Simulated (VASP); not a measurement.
# CdS (P1) in VASP: relaxation of cell and atoms with PBE

Aim: the relaxation of cell and atoms of CdS with PBE.

All numbers are computed with VASP 6.6.1; they aren't measurements. Logs are shortened: lines on timing, memory, paths and dates and some standing lists are left out, and cuts for length are marked.

## Step 1: The cell of the first run

The typed cell holds 8 atoms: a = 4.162 Å, b = 4.113 Å, c = 13.289 Å, α = 89.60°, β = 89.58°, γ = 60.91°.

## Step 2: Relaxation of cell and atoms, PBE

Contents of INCAR:

```
SYSTEM = CdS
  PREC = Accurate
  ENCUT = 600
  EDIFF = 1E-7
  ISMEAR = 0
  SIGMA = 0.1
  LREAL = .FALSE.
  LASPH = .TRUE.
  NELM = 80
  ALGO = Normal
  ISIF = 3
  LWAVE = .FALSE.
  LCHARG = .FALSE.
  GGA = PE
  IBRION = 2
  NSW = 80
  EDIFFG = -0.025
```

Contents of KPOINTS:

```
Automatic mesh
0
G
  4 4 1
  0 0 0
```

Contents of POSCAR:

```
CdS
1.0
   -3.5806439816      2.1213282480     -0.0000275222
   -3.5527498001     -2.0730289586     -0.0008990262
   -0.1117261948      0.0032394452     13.2881220502
Cd S
4 4
Direct
    0.7717028248      0.7915259459      0.3504273925
    0.7743859243      0.8195470650      0.8391976828
    0.1516153336      0.0541607979      0.0969945768
    0.0826271511      0.1405593572      0.5850170927
    0.1110490896      0.1176445704      0.4063110243
    0.1118095540      0.1293721353      0.8961388320
    0.7731367135      0.7733257779      0.1406470961
    0.8005431857      0.7507341270      0.6293193330
```

Potentials or basis: VASP PAW PBE potentials, release 64 (Cd, S).

On the command line:

```bash
> cat potpaw_PBE.64/Cd/POTCAR potpaw_PBE.64/S/POTCAR > POTCAR
> mpirun -np 1 vasp_std > vasp.out
```

OUTCAR:

```text
SYSTEM = CdS
   PREC = Accurate
   ENCUT = 600
   EDIFF = 1E-7
   ISMEAR = 0
   LREAL = .FALSE.
   LASPH = .TRUE.
   NELM = 80
   ISIF = 3
   GGA = PE
   IBRION = 2
   NSW = 80
   EDIFFG = -0.025

 ion  position               nearest neighbor table
   1  0.772  0.792  0.350-   5 2.49   5 2.51   5 2.53   7 2.79
   2  0.774  0.820  0.839-   6 2.44   6 2.52   6 2.59   8 2.80
   3  0.152  0.054  0.097-   7 2.34   7 2.43   7 2.65   6 2.68
   4  0.083  0.141  0.585-   8 2.27   5 2.38   8 2.47   8 2.68
   5  0.111  0.118  0.406-   4 2.38   1 2.49   1 2.51   1 2.53
   6  0.112  0.129  0.896-   2 2.44   2 2.52   2 2.59   3 2.68
   7  0.773  0.773  0.141-   3 2.34   3 2.43   3 2.65   1 2.79
   8  0.801  0.751  0.629-   4 2.27   4 2.47   4 2.68   2 2.80

  Warning from LATTYP: Got some problem with cell dimensions!
  Tried to take original basis but could not verify dimensions!
  LATTYP: Found a triclinic cell.
 ALAT       =     4.1618559393
 B/A-ratio  =     1.0078316288
 C/A-ratio  =     3.1929486090
 COS(alpha) =     0.0005074524
 COS(beta)  =     0.0073511693
 COS(gamma) =     0.5154175277

  Lattice vectors:

 A1 = (   3.5806439816,  -2.1213282480,   0.0000275222)
 A2 = (   0.0278941815,  -4.1943572066,  -0.0008715040)
 A3 = (   0.1117261948,  -0.0032394452, -13.2881220502)

Analysis of symmetry for initial positions (statically):
=====================================================================
 Subroutine PRICEL returns:
 Original cell was already a primitive cell.

 Routine SETGRP: Setting up the symmetry group for a
 triclinic supercell.

 Subroutine GETGRP returns: Found  1 space group operations
 (whereof  1 operations were pure point group operations)
 out of a pool of  2 trial point group operations.

The static configuration has the point symmetry C_1 .

Analysis of symmetry for dynamics (positions and initial velocities):
=====================================================================
 Subroutine PRICEL returns:
 Original cell was already a primitive cell.

 Routine SETGRP: Setting up the symmetry group for a
 triclinic supercell.

 Subroutine GETGRP returns: Found  1 space group operations
 (whereof  1 operations were pure point group operations)
 out of a pool of  2 trial point group operations.

The dynamic configuration has the point symmetry C_1 .

 Subroutine INISYM returns: Found  1 space group operations
 (whereof  1 operations are pure point group operations),
 and found     1 'primitive' translations

----------------------------------------------------------------------------------------

                                     Primitive cell

  volume of cell :     198.7816

  direct lattice vectors                    reciprocal lattice vectors
    -3.580643982  2.121328248 -0.000027522    -0.138577526  0.237494212 -0.001223054
    -3.552749800 -2.073028959 -0.000899026    -0.141806245 -0.239358388 -0.001133951
    -0.111726195  0.003239445 13.288122050    -0.000009881 -0.000015702  0.075255099

  length of vectors
     4.161855939  4.113329675 13.288592132     0.274970412  0.278213470  0.075255102

  position of ions in fractional coordinates (direct lattice)
     0.771702825  0.791525946  0.350427393
     0.774385924  0.819547065  0.839197683
     0.151615334  0.054160798  0.096994577
     0.082627151  0.140559357  0.585017093
     0.111049090  0.117644570  0.406311024
     0.111809554  0.129372135  0.896138832
     0.773136714  0.773325778  0.140647096
     0.800543186  0.750734127  0.629319333

  ion indices of the primitive-cell ions
   primitive index   ion index
                 1           1
                 2           2
                 3           3
                 4           4
                 5           5
                 6           6
                 7           7
                 8           8

----------------------------------------------------------------------------------------

 KPOINTS: Automatic mesh

Automatic generation of k-mesh.
 Grid dimensions read from file:
 generate k-points for:    4    4    1

 Generating k-lattice:

  Cartesian coordinates                     Fractional coordinates (reciprocal lattice)
    -0.034644382  0.059373553 -0.000305763     0.250000000 -0.000000000 -0.000000000
    -0.035451561 -0.059839597 -0.000283488    -0.000000000  0.250000000 -0.000000000
    -0.000009881 -0.000015702  0.075255099    -0.000000000  0.000000000  1.000000000

  Length of vectors
     0.068742603  0.069553368  0.075255102

  Shift w.r.t. Gamma in fractional coordinates (k-lattice)
     0.000000000  0.000000000  0.000000000

 Subroutine IBZKPT returns following result:
 ===========================================

 Found     10 irreducible k-points:

 Following reciprocal coordinates:
            Coordinates               Weight
  0.000000  0.000000  0.000000      1.000000
  0.250000  0.000000  0.000000      2.000000
  0.500000  0.000000  0.000000      1.000000
  0.000000  0.250000  0.000000      2.000000
  0.250000  0.250000  0.000000      2.000000
  0.500000  0.250000  0.000000      2.000000
 -0.250000  0.250000 -0.000000      2.000000
  0.000000  0.500000  0.000000      1.000000
  0.250000  0.500000  0.000000      2.000000
  0.500000  0.500000  0.000000      1.000000
   k-points           NKPTS =     10   k-points in BZ     NKDIM =     10   number of bands    NBANDS=     43
   number of dos      NEDOS =    301   number of ions     NIONS =      8
   total plane-waves  NPLWV = 139968
   dimension x,y,z NGX =    36 NGY =   36 NGZ =  108
   dimension x,y,z NGXF=    72 NGYF=   72 NGZF=  216
   ions per type =               4   4
   NGX,Y,Z   is equivalent  to a cutoff of  14.38, 14.55, 13.51 a.u.
   NGXF,Y,Z  is equivalent  to a cutoff of  28.76, 29.10, 27.02 a.u.
 SYSTEM =  CdS
   PREC   = accura    normal or accurate (medium, high low for compatibility)
   ISTART =      0    job   : 0-new  1-cont  2-samecut
   ICHARG =      2    charge: 1-file 2-atom 10-const
   ISPIN  =      1    spin polarized calculation?
   LNONCOLLINEAR =      F non collinear calculations
   LSORBIT =      F    spin-orbit coupling
   LASPH  =      T    aspherical Exc in radial PAW
   ENCUT  =  600.0 eV  44.10 Ry    6.64 a.u.   8.31  8.22 26.54*2*pi/ulx,y,z
   NELM   =     80;   NELMIN=  2; NELMDL= -5     # of ELM steps
   EDIFF  = 0.1E-06   stopping-criterion for ELM
   LREAL  =      F    real-space projection
   EDIFFG = -.3E-01   stopping-criterion for IOM
   NSW    =     80    number of steps for IOM
   IBRION =      2    ionic relax: 0-MD 1-quasi-New 2-CG
   NFREE  =      1    steps in history (QN), initial steepest desc. (CG)
   ISIF   =      3    stress and relaxation
   ISYM   =      2    0-nonsym 1-usesym 2-fastsym
   POTIM  = 0.5000    time-step for ionic-motion
   TEBEG  =    0.0;   TEEND  =   0.0 temperature during run
   PSTRESS=    0.0 pullay stress
   NELECT =      72.0000    total number of electrons
   NUPDOWN=      -1.0000    fix difference up-down
   EMIN   =  10.00;   EMAX   =-10.00  energy-range for DOS
   EFERMI =   0.00;   METHOD = LEGACY
   ISMEAR =     0;   SIGMA  =   0.10  broadening in eV -4-tet -1-fermi 0-gaus
   EFERMI_NEDOS =   21; number of points for ismear=-14 and -15
   IALGO  =     38    algorithm
   IMIX   =      4    mixing-type and parameters
     AMIX     =   0.40;   BMIX     =  1.00
     AMIX_MAG =   1.60;   BMIX_MAG =  1.00
  volume/ion in A,a.u.               =      24.85       167.68
  Fermi-wavevector in a.u.,A,eV,Ry     =   1.166972  2.205257 18.528723  1.361823
  Thomas-Fermi vector in A             =   2.303478
   LORBIT       =      0    0 simple, 1 ext, 2 COOP (PROOUT), +10 PAW based schemes
   GGA     = PE    functional components
   LHFCALC =     F    Hartree Fock is set to
   AEXX    =    0.0000 exact exchange contribution
   IVDW    =     0    specifies the selected vdW correction
   LEPSILON=     F    determine dielectric tensor
   LRPA    =     F    only Hartree local field effects (RPA)
 conjugate gradient relaxation of ions
 non-spin polarized calculation
 Gauss-broadening in eV      SIGMA  =   0.10
  energy-cutoff  :      600.00
  volume of cell :      198.78
 maximum number of plane-waves:      6661
 NGX is ok and might be reduce to    36

--------------------------------------- Ionic step        1  -------------------------------------------

 number of electron      72.0000002 magnetization

 Free energy of the ion-electron system (eV)
  ---------------------------------------------------
  ext. energy  EPLUGINS =         0.00000000
  ---------------------------------------------------
  free energy    TOTEN  =       -23.54595331 eV

  energy without entropy =      -23.54595331  energy(sigma->0) =      -23.54595331

------------------------ aborting loop because EDIFF is reached ----------------------------------------

  FORCE on cell =-STRESS in cart. coord.  units (eV):
  Direction    XX          YY          ZZ          XY          YZ          ZX
  --------------------------------------------------------------------------------------
  -------------------------------------------------------------------------------------
  Total        8.2581136      6.5665931      3.7154065      0.8251765     -0.7616817     -0.5959524
  in kB       66.5603058     52.9266687     29.9461357      6.6509132     -6.1391462     -4.8033702
  external PRESSURE =      49.8110367 kB  Pullay stress =       0.0000000 kB
[... 107 lines left out ...]
  FREE ENERGIE OF THE ION-ELECTRON SYSTEM (eV)
  ---------------------------------------------------
  free  energy   TOTEN  =       -24.2479961237 eV

  energy  without entropy=      -24.2479961237  energy(sigma->0) =      -24.24799612

[... ionic steps 4 to 24 ...]

--------------------------------------- Ionic step       25  -------------------------------------------

 number of electron      71.9999996 magnetization

------------------------ aborting loop because EDIFF is reached ----------------------------------------

  FORCE on cell =-STRESS in cart. coord.  units (eV):
  Direction    XX          YY          ZZ          XY          YZ          ZX
  --------------------------------------------------------------------------------------
  -------------------------------------------------------------------------------------
  Total        0.0503360      0.0344103      0.0591221     -0.0282264     -0.0084866     -0.0265071
  in kB        0.3852462      0.2633587      0.4524904     -0.2160301     -0.0649524     -0.2028715
  external PRESSURE =       0.3670318 kB  Pullay stress =       0.0000000 kB
[... 69 lines left out ...]
  energy  without entropy=      -24.5281330238  energy(sigma->0) =      -24.52813302

--------------------------------------- Ionic step       27  -------------------------------------------

 number of electron      71.9999996 magnetization

 Free energy of the ion-electron system (eV)
  ---------------------------------------------------
  ext. energy  EPLUGINS =         0.00000000
  ---------------------------------------------------
  free energy    TOTEN  =       -24.52835096 eV

  energy without entropy =      -24.52835096  energy(sigma->0) =      -24.52835096

 E-fermi :   1.3645     XC(G=0):  -8.8877

 val. band max:        0.8749936279   @ k =   0.0000   0.0000   0.0000
 cond. band min:       1.9717216739   @ k =   0.0000   0.0000   0.0000
 fundamental gap:      1.0967280460
 Fermi energy:         1.3645016434

 k-point     1 :       0.0000    0.0000    0.0000
  band No.  band energies     occupation
      1     -11.1773      2.00000
      2     -10.9835      2.00000
      3     -10.9782      2.00000
      4     -10.7920      2.00000
      5      -6.6675      2.00000
      6      -6.6596      2.00000
[... 484 lines left out ...]
  FREE ENERGIE OF THE ION-ELECTRON SYSTEM (eV)
  ---------------------------------------------------
  free  energy   TOTEN  =       -24.5283509593 eV

  energy  without entropy=      -24.5283509593  energy(sigma->0) =      -24.52835096

 reached required accuracy - stopping structural energy minimisation
```

Run time: 44 min. Hardware: 1 thread of Intel Xeon Platinum 8259CL at 2.50GHz (Skylake/Cascade Lake), shared host; peak memory 0.43 GiB.

What came out:

```yaml
Free_energy: -24.5284 eV
Relaxed_volume: 26.19 Å³/atom
Relaxed_cell: a = 4.210 Å, b = 4.208 Å, c = 13.655 Å, α = 90.03°, β = 90.02°, γ = 59.99°
Space_group_after_relaxing_to_0.1_Å: P6_3mc (No. 186)
Energy_gained_by_relaxing: 122.8 meV/atom
Ionic_steps: 27
Pressure_after_relaxing: 0.0 GPa
Largest_force_after_relaxing: 0.016 eV/Å
Band_gap_on_the_k_mesh: 1.10 eV
```

Forces in eV/Å, atoms in the order of the input:
```
Cd   0.001 -0.003  0.003
Cd   0.005  0.002 -0.006
Cd   0.004  0.002  0.005
Cd   0.007  0.006  0.002
S   -0.006  0.001  0.009
S    0.000  0.001  0.008
S   -0.007 -0.011 -0.009
S   -0.004  0.001 -0.011
```

Step by step:
| step | energy change (eV) | largest force (eV/Å) | pressure (GPa) | volume (Å³) |
| --- | --- | --- | --- | --- |
| 1 | 0.0000 | 2.7265 | 4.98 | 198.78 |
| 2 | -0.6874 | 0.7487 | -2.54 | 221.79 |
| 3 | -0.7020 | 0.8550 | -1.75 | 218.21 |
| 4 | -0.8634 | 0.5962 | -0.62 | 211.95 |
| 5 | -0.9055 | 0.3763 | 0.56 | 206.95 |
| 6 | -0.9316 | 0.2214 | 0.15 | 208.58 |
| 7 | -0.9397 | 0.2572 | -0.21 | 210.14 |
| 8 | -0.9596 | 0.1804 | -0.08 | 209.69 |
| 9 | -0.9681 | 0.2417 | 0.08 | 209.14 |
| 10 | -0.9754 | 0.0737 | -0.05 | 209.60 |
| 11 | -0.9755 | 0.0792 | -0.06 | 209.64 |
| 12 | -0.9766 | 0.0527 | 0.05 | 209.21 |
| 13 | -0.9767 | 0.0574 | 0.08 | 209.11 |
| 14 | -0.9775 | 0.0428 | -0.03 | 209.55 |
| 15 | -0.9778 | 0.0446 | -0.14 | 209.98 |
| 16 | -0.9783 | 0.0439 | -0.11 | 209.88 |
| 17 | -0.9792 | 0.0539 | -0.03 | 209.56 |
| 18 | -0.9786 | 0.1171 | 0.14 | 208.94 |
| 19 | -0.9793 | 0.0732 | 0.02 | 209.37 |
| 20 | -0.9800 | 0.0608 | 0.02 | 209.37 |
| 21 | -0.9811 | 0.0399 | 0.03 | 209.36 |
| 22 | -0.9812 | 0.0444 | 0.03 | 209.36 |
| 23 | -0.9818 | 0.0319 | -0.03 | 209.61 |
| 24 | -0.9819 | 0.0385 | -0.06 | 209.73 |
| 25 | -0.9822 | 0.0290 | 0.04 | 209.34 |
| 26 | -0.9822 | 0.0284 | 0.05 | 209.31 |
| 27 | -0.9824 | 0.0158 | 0.00 | 209.50 |

Final structure:
```
CELL_PARAMETERS angstrom
-3.64589 2.10494 -0.01706
-3.64499 -2.10351 -0.01738
-0.05794 0.00112 13.65537
ATOMIC_POSITIONS crystal
Cd 0.78036 0.77846 0.33715
Cd 0.78057 0.78248 0.83734
Cd 0.11596 0.11069 0.08711
Cd 0.11157 0.11711 0.58718
S 0.11352 0.11195 0.39872
S 0.11399 0.11544 0.89875
S 0.78260 0.77722 0.14883
S 0.77830 0.78352 0.64898
```

Levels at points of the mesh, in eV from the valence-band top:
```csv
k point,band 33,band 34,band 35,band 36,band 37,band 38,band 39,band 40
"(0.00, 0.00, 0.00)",-0.36,-0.03,0.00,0.00,1.10,2.71,2.73,2.74
"(0.50, 0.00, 0.00)",-1.21,-1.21,-1.17,-0.68,3.45,3.45,3.61,3.86
"(0.00, 0.50, 0.00)",-1.21,-1.21,-1.17,-0.69,3.45,3.45,3.61,3.85
"(0.50, 0.50, 0.00)",-1.21,-1.21,-1.17,-0.68,3.45,3.45,3.61,3.86
```

Caveat: the k points lie up to 0.46 Å⁻¹ apart in the final cell.
